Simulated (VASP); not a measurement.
Co:

```
CELL_PARAMETERS angstrom
2.50188 0.00000 0.00000
-1.25094 2.16670 0.00000
0.00000 0.00000 8.17115
ATOMIC_POSITIONS crystal
Co 0.00000 0.00000 0.00000
Co 0.00000 0.00000 0.50000
Co 0.33333 0.66667 0.25000
Co 0.66667 0.33333 0.75000
```

| Item | Value |
| --- | --- |
| Program | VASP 6.6.1 |
| Task | relaxation of cell and atoms |
| Functional | PBE |
| Potentials or basis | VASP PAW PBE potentials, release 64 (Co_sv) |
| Cutoff | 690 eV |
| k mesh | 14 × 14 × 4 |
| Occupations | fermi-dirac, width 0.1 eV |
| Spin | no spin polarisation |

At the start: pressure -15.7 GPa; volume 11.07 Å³/atom.

Task: How do energy, volume and symmetry change on relaxing?

Result: Over 8 steps the energy falls by 39.6 meV/atom and the volume is 10.32 Å³/atom (-6.8 %); space group P6_3/mmc (No. 194, to 0.1 Å) before and after.

Step by step:
| step | energy change (eV) | largest force (eV/Å) | pressure (GPa) | volume (Å³) |
| --- | --- | --- | --- | --- |
| 1 | 0.0000 | 0.0000 | -15.66 | 44.29 |
| 2 | 0.1349 | 0.0000 | 28.64 | 37.71 |
| 3 | -0.1580 | 0.0000 | -0.37 | 41.33 |
| 4 | -0.1581 | 0.0000 | -0.03 | 41.27 |
| 5 | -0.1581 | 0.0000 | 0.35 | 41.21 |
| 6 | -0.1581 | 0.0000 | -0.41 | 41.33 |
| 7 | -0.1582 | 0.0000 | -0.10 | 41.28 |
| 8 | -0.1582 | 0.0000 | 0.01 | 41.27 |

Final structure:
```xyz
4
Lattice="2.4463 0.0000 0.0000 -1.2232 2.1186 0.0000 0.0000 0.0000 7.9622" Properties=species:S:1:pos:R:3 pbc="T T T"
Co    0.0000    0.0000    0.0000
Co    0.0000    0.0000    3.9811
Co    0.0000    1.4124    1.9905
Co    1.2232    0.7062    5.9716
```

Caveat: the highest band is partly filled, so the run has too few bands; the run has no spin polarisation.

The PBE cell relaxation behind this (4 atoms in its input) took 19 min (wall time) on one MPI rank of AMD EPYC 9R45 (Zen 5). Launch command: `mpirun -np 1 vasp_std > vasp.out`. The host was shared, so the time is rough.
